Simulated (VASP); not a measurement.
# B (Pmmm) in VASP: single point with LDA

Aim: the single point of B with LDA.

Program: VASP 6.6.1. These are calculated values, not measurements. Logs are shortened: lines on timing, memory, paths and dates and some standing lists are left out, and cuts for length are marked.

## Step 1: The cell of the first run

It takes space group Pmmm (No. 47, orthorhombic). Conventional cell: a = 2.892 Å, b = 4.365 Å, c = 5.856 Å, α = 90.00°, β = 90.00°, γ = 90.00°. Within 3.8 Å of B (site symmetry mmm) lie 2 B at 2.89 Å.

## Step 2: Single point, LDA

The input, INCAR:

```
SYSTEM = B
PREC     = Accurate       ! precision mode
ENCUT    = 500            ! plane-wave cutoff, eV
EDIFF    = 1E-6           ! SCF threshold, eV
ISMEAR   = 1              ! smearing method
SIGMA    = 0.1            ! smearing width, eV
LREAL    = .False.        ! projectors in reciprocal space
LASPH    = .True.         ! aspherical terms in the spheres
NELM     = 120            ! most SCF steps
ALGO     = Normal         ! electronic algorithm
ISIF     = 2              ! what is computed and relaxed
LWAVE    = .False.        ! write WAVECAR
LCHARG   = .False.        ! write CHGCAR
NBANDS   = 8              ! bands
GGA_COMPAT= .False.
```

The input, KPOINTS:

```
regular mesh
0
Gamma
  8 5 4
  0 0 0
```

The input, POSCAR:

```
B
1.0
    2.8920300000      0.0000000000      0.0000000000
    0.0000000000      4.3650080000      0.0000000000
    0.0000000000      0.0000000000      5.8563150000
B
1
Direct
    0.5000000000      0.0000000000      0.8632270000
```

Potentials or basis: VASP PAW LDA potentials, release 64 (B).

The run is started by

```bash
cat potpaw_LDA.64/B/POTCAR > POTCAR
mpirun -np 1 vasp_std > vasp.out
```

OUTCAR:

```text
SYSTEM = B
   PREC = Accurate
   ENCUT = 500
   EDIFF = 1E-6
   ISMEAR = 1
   LREAL = .False.
   LASPH = .True.
   NELM = 120
   ISIF = 2

 ion  position               nearest neighbor table
   1  0.500  0.000  0.863-

  LATTYP: Found a simple orthorhombic cell.
 ALAT       =     2.8920300000
 B/A-ratio  =     1.5093232090
 C/A-ratio  =     2.0249841807

  Lattice vectors:

 A1 = (   2.8920300000,   0.0000000000,   0.0000000000)
 A2 = (   0.0000000000,   4.3650080000,   0.0000000000)
 A3 = (   0.0000000000,   0.0000000000,   5.8563150000)

Analysis of symmetry for initial positions (statically):
=====================================================================
 Subroutine PRICEL returns:
 Original cell was already a primitive cell.

 Routine SETGRP: Setting up the symmetry group for a
 simple orthorhombic supercell.

 Subroutine GETGRP returns: Found  8 space group operations
 (whereof  4 operations were pure point group operations)
 out of a pool of  8 trial point group operations.

The static configuration has the point symmetry C_2v.
 The point group associated with its full space group is D_2h.

Analysis of symmetry for dynamics (positions and initial velocities):
=====================================================================
 Subroutine PRICEL returns:
 Original cell was already a primitive cell.

 Routine SETGRP: Setting up the symmetry group for a
 simple orthorhombic supercell.

 Subroutine GETGRP returns: Found  8 space group operations
 (whereof  4 operations were pure point group operations)
 out of a pool of  8 trial point group operations.

The dynamic configuration has the point symmetry C_2v.
 The point group associated with its full space group is D_2h.

 Subroutine INISYM returns: Found  8 space group operations
 (whereof  4 operations are pure point group operations),
 and found     1 'primitive' translations

----------------------------------------------------------------------------------------

                                     Primitive cell

  volume of cell :      73.9286

  direct lattice vectors                    reciprocal lattice vectors
     2.892030000  0.000000000  0.000000000     0.345777879  0.000000000  0.000000000
     0.000000000  4.365008000  0.000000000     0.000000000  0.229094655  0.000000000
     0.000000000  0.000000000  5.856315000     0.000000000  0.000000000  0.170755842

  length of vectors
     2.892030000  4.365008000  5.856315000     0.345777879  0.229094655  0.170755842

  position of ions in fractional coordinates (direct lattice)
     0.500000000  0.000000000  0.863227000

  ion indices of the primitive-cell ions
   primitive index   ion index
                 1           1

----------------------------------------------------------------------------------------

 KPOINTS: regular mesh

Automatic generation of k-mesh.
 Grid dimensions read from file:
 generate k-points for:    8    5    4

 Generating k-lattice:

  Cartesian coordinates                     Fractional coordinates (reciprocal lattice)
     0.043222235  0.000000000  0.000000000     0.125000000  0.000000000  0.000000000
     0.000000000  0.045818931  0.000000000     0.000000000  0.200000000  0.000000000
     0.000000000  0.000000000  0.042688961     0.000000000  0.000000000  0.250000000

  Length of vectors
     0.043222235  0.045818931  0.042688961

  Shift w.r.t. Gamma in fractional coordinates (k-lattice)
     0.000000000  0.000000000  0.000000000

 Subroutine IBZKPT returns following result:
 ===========================================

 Found     45 irreducible k-points:

 Following reciprocal coordinates:
            Coordinates               Weight
  0.000000  0.000000  0.000000      1.000000
  0.125000  0.000000  0.000000      2.000000
  0.250000  0.000000  0.000000      2.000000
  0.375000  0.000000  0.000000      2.000000
  0.500000  0.000000  0.000000      1.000000
  0.000000  0.200000  0.000000      2.000000
[... 16 lines left out ...]
  0.250000  0.200000  0.250000      8.000000
  0.375000  0.200000  0.250000      8.000000
 [... further k-points ...]
   k-points           NKPTS =     45   k-points in BZ     NKDIM =     45   number of bands    NBANDS=      8
   number of dos      NEDOS =    301   number of ions     NIONS =      1
   total plane-waves  NPLWV =  36864
   dimension x,y,z NGX =    24 NGY =   32 NGZ =   48
   dimension x,y,z NGXF=    48 NGYF=   64 NGZF=   96
   ions per type =               1
   NGX,Y,Z   is equivalent  to a cutoff of  13.80, 12.19, 13.63 a.u.
   NGXF,Y,Z  is equivalent  to a cutoff of  27.59, 24.38, 27.25 a.u.
 SYSTEM =  B
   PREC   = accura    normal or accurate (medium, high low for compatibility)
   ISTART =      0    job   : 0-new  1-cont  2-samecut
   ICHARG =      2    charge: 1-file 2-atom 10-const
   ISPIN  =      1    spin polarized calculation?
   LNONCOLLINEAR =      F non collinear calculations
   LSORBIT =      F    spin-orbit coupling
   LASPH  =      T    aspherical Exc in radial PAW
   ENCUT  =  500.0 eV  36.75 Ry    6.06 a.u.   5.27  7.96 10.68*2*pi/ulx,y,z
   NELM   =    120;   NELMIN=  2; NELMDL= -5     # of ELM steps
   EDIFF  = 0.1E-05   stopping-criterion for ELM
   LREAL  =      F    real-space projection
   EDIFFG = 0.1E-04   stopping-criterion for IOM
   NSW    =      0    number of steps for IOM
   IBRION =     -1    ionic relax: 0-MD 1-quasi-New 2-CG
   NFREE  =      0    steps in history (QN), initial steepest desc. (CG)
   ISIF   =      2    stress and relaxation
   ISYM   =      2    0-nonsym 1-usesym 2-fastsym
   POTIM  = 0.5000    time-step for ionic-motion
   TEBEG  =    0.0;   TEEND  =   0.0 temperature during run
   PSTRESS=    0.0 pullay stress
   NELECT =       3.0000    total number of electrons
   NUPDOWN=      -1.0000    fix difference up-down
   EMIN   =  10.00;   EMAX   =-10.00  energy-range for DOS
   EFERMI =   0.00;   METHOD = LEGACY
   ISMEAR =     1;   SIGMA  =   0.10  broadening in eV -4-tet -1-fermi 0-gaus
   EFERMI_NEDOS =   21; number of points for ismear=-14 and -15
   IALGO  =     38    algorithm
   IMIX   =      4    mixing-type and parameters
     AMIX     =   0.40;   BMIX     =  1.00
     AMIX_MAG =   1.60;   BMIX_MAG =  1.00
  volume/ion in A,a.u.               =      73.93       498.89
  Fermi-wavevector in a.u.,A,eV,Ry     =   0.562572  1.063106  4.306065  0.316487
  Thomas-Fermi vector in A             =   1.599347
   LORBIT       =      0    0 simple, 1 ext, 2 COOP (PROOUT), +10 PAW based schemes
   GGA     = CA    functional components
   LHFCALC =     F    Hartree Fock is set to
   AEXX    =    0.0000 exact exchange contribution
   IVDW    =     0    specifies the selected vdW correction
   LEPSILON=     F    determine dielectric tensor
   LRPA    =     F    only Hartree local field effects (RPA)
 non-spin polarized calculation
 Methfessel and Paxton  Order N= 1 SIGMA  =   0.10
  energy-cutoff  :      500.00
  volume of cell :       73.93
 maximum number of plane-waves:      1900
 NGX is ok and might be reduce to    24

 number of electron       3.0000000 magnetization

 Free energy of the ion-electron system (eV)
  ---------------------------------------------------
  ext. energy  EPLUGINS =         0.00000000
  ---------------------------------------------------
  free energy    TOTEN  =        -1.45210676 eV

  energy without entropy =       -1.44985536  energy(sigma->0) =       -1.45135630

 E-fermi :  -3.1455     XC(G=0):  -4.3015

 val. band max:       -3.1679820343   @ k =   0.0000   0.2000   0.2500
 cond. band min:      -3.1225260093   @ k =   0.1250   0.2000   0.5000
 fundamental gap:      0.0454560250
 Fermi energy:        -3.1455125501

 k-point     1 :       0.0000    0.0000    0.0000
  band No.  band energies     occupation
      1      -9.1904      2.00000
      2      -3.0730      0.06364
      3      -2.3190     -0.00000
      4       0.6144      0.00000
      5       1.2763      0.00000
      6       3.6802      0.00000
      7       5.5659      0.00000
      8       8.2765      0.00000

 k-point     2 :       0.1250    0.0000    0.0000
  band No.  band energies     occupation
      1      -8.9825      2.00000
      2      -2.8918     -0.00196
      3      -2.1633     -0.00000
      4       0.4105      0.00000
      5       0.8898      0.00000
      6       3.9511      0.00000
      7       5.6935      0.00000
      8       8.4658      0.00000

 k-point     3 :       0.2500    0.0000    0.0000
  band No.  band energies     occupation
      1      -8.3765      2.00000
      2      -2.3984     -0.00000
      3      -1.7485     -0.00000
      4      -1.4036     -0.00000
      5       1.6741      0.00000
      6       4.7611      0.00000
      7       5.9227      0.00000
      8       8.8172      0.00000

 k-point     4 :       0.3750    0.0000    0.0000
  band No.  band energies     occupation
      1      -7.4672      2.00000
      2      -3.2533      2.06288
      3      -1.7889     -0.00000
      4      -1.2593     -0.00000
      5       2.9847      0.00000
      6       5.7664      0.00000
      7       6.0941      0.00000
      8       7.1110      0.00000

 k-point     5 :       0.5000    0.0000    0.0000
  band No.  band energies     occupation
      1      -6.8148      2.00000
      2      -4.2451      2.00000
      3      -1.4823     -0.00000
      4      -1.0257      0.00000
      5       4.7509      0.00000
      6       4.8586      0.00000
      7       5.4658      0.00000
      8       7.6771      0.00000

 k-point     6 :       0.0000    0.2000    0.0000
  band No.  band energies     occupation
      1      -9.1054      2.00000
      2      -2.9945     -0.05435
      3      -2.8752     -0.00089
      4       1.0504      0.00000
      5       1.2879      0.00000
      6       4.1658      0.00000
      7       4.9062      0.00000
      8       6.5756      0.00000

 k-point     7 :       0.1250    0.2000    0.0000
  band No.  band energies     occupation
      1      -8.8990      2.00000
      2      -2.8163     -0.00003
      3      -2.6962     -0.00000
      4       0.4383      0.00000
      5       1.3103      0.00000
      6       4.3840      0.00000
      7       5.1197      0.00000
      8       6.8403      0.00000
[... 133 lines left out ...]
 k-point    20 :       0.5000    0.0000    0.2500
  band No.  band energies     occupation
      1      -6.8071      2.00000
      2      -4.2345      2.00000
      3      -1.5450     -0.00000
      4      -1.0231      0.00000
      5       4.0651      0.00000
      6       5.2110      0.00000
      7       6.1854      0.00000
      8       7.3408      0.00000

 k-point    21 :       0.0000    0.2000    0.2500
  band No.  band energies     occupation
      1      -9.0928      2.00000
      2      -3.1680      1.36987
      3      -2.8517     -0.00026
      4       1.2886      0.00000
      5       1.4733      0.00000
      6       3.9756      0.00000
      7       4.6181      0.00000
      8       7.1821      0.00000

 k-point    22 :       0.1250    0.2000    0.2500
  band No.  band energies     occupation
      1      -8.8868      2.00000
      2      -2.9799     -0.04095
      3      -2.6743     -0.00000
      4       0.4424      0.00000
      5       1.7088      0.00000
      6       4.1715      0.00000
      7       4.8846      0.00000
      8       7.3448      0.00000

 k-point    23 :       0.2500    0.2000    0.2500
  band No.  band energies     occupation
      1      -8.2865      2.00000
      2      -2.4658     -0.00000
      3      -2.1931     -0.00000
      4      -1.3593     -0.00000
      5       2.3880      0.00000
      6       4.6921      0.00000
      7       5.6740      0.00000
      8       7.5818      0.00000

 k-point    24 :       0.3750    0.2000    0.2500
  band No.  band energies     occupation
      1      -7.3868      2.00000
      2      -3.1923      1.70377
      3      -1.8251     -0.00000
      4      -1.6026     -0.00000
      5       3.4156      0.00000
      6       5.2235      0.00000
      7       6.4906      0.00000
      8       7.0741      0.00000

 [... further k-points ...]

------------------------ aborting loop because EDIFF is reached ----------------------------------------

  FORCE on cell =-STRESS in cart. coord.  units (eV):
  Direction    XX          YY          ZZ          XY          YZ          ZX
  --------------------------------------------------------------------------------------
  -------------------------------------------------------------------------------------
  Total       -3.1253122     -0.8035735     -0.0939777      0.0000000      0.0000000      0.0000000
  in kB      -67.7316612    -17.4150186     -2.0366823      0.0000000      0.0000000      0.0000000
  external PRESSURE =     -29.0611207 kB  Pullay stress =       0.0000000 kB

 VOLUME and BASIS-vectors are now :
 -----------------------------------------------------------------------------
  energy-cutoff  :      500.00
  volume of cell :       73.93
      direct lattice vectors                 reciprocal lattice vectors
     2.892030000  0.000000000  0.000000000     0.345777879  0.000000000  0.000000000
     0.000000000  4.365008000  0.000000000     0.000000000  0.229094655  0.000000000
     0.000000000  0.000000000  5.856315000     0.000000000  0.000000000  0.170755842

 POSITION                                       TOTAL-FORCE (eV/Angst)
 -----------------------------------------------------------------------------------
      1.44602      0.00000      5.05533         0.000000      0.000000      0.000000
 -----------------------------------------------------------------------------------
    total drift:                                0.000000     -0.000000     -0.000002

  FREE ENERGIE OF THE ION-ELECTRON SYSTEM (eV)
  ---------------------------------------------------
  free  energy   TOTEN  =        -1.4521067608 eV

  energy  without entropy=       -1.4498553639  energy(sigma->0) =       -1.45135630
```

It took 14 s on 1 thread of Intel Xeon (Emerald Rapids), shared host; peak memory 0.15 GiB.

What came out:

* Free energy: -1.4521 eV
* Pressure: -2.9 GPa
* Band gap on the k mesh: zero (an odd number of electrons rules out a gap without spin polarisation)

Stress tensor (GPa, compression positive):
```
-6.77  0.00  0.00
 0.00 -1.74  0.00
 0.00  0.00 -0.20
```

Levels at points of the mesh, in eV from the Fermi level:
```csv
k point,band 1,band 2,band 3,band 4,band 5
"(0.00, 0.00, 0.00)",-6.04,0.07,0.83,3.76,4.42
"(0.50, 0.00, 0.00)",-3.67,-1.10,1.66,2.12,7.90
"(0.00, 0.00, 0.50)",-6.02,-0.29,0.84,4.42,5.11
"(0.50, 0.00, 0.50)",-3.65,-1.08,1.54,2.12,6.85
```

Caveat: the stress differs along the axes, from -7 to -0 GPa; an odd number of electrons without spin polarisation forces a metal; a magnetic or distorted state may lie lower.

The gap in the log of VASP goes by the Fermi energy; the results here count the filled bands.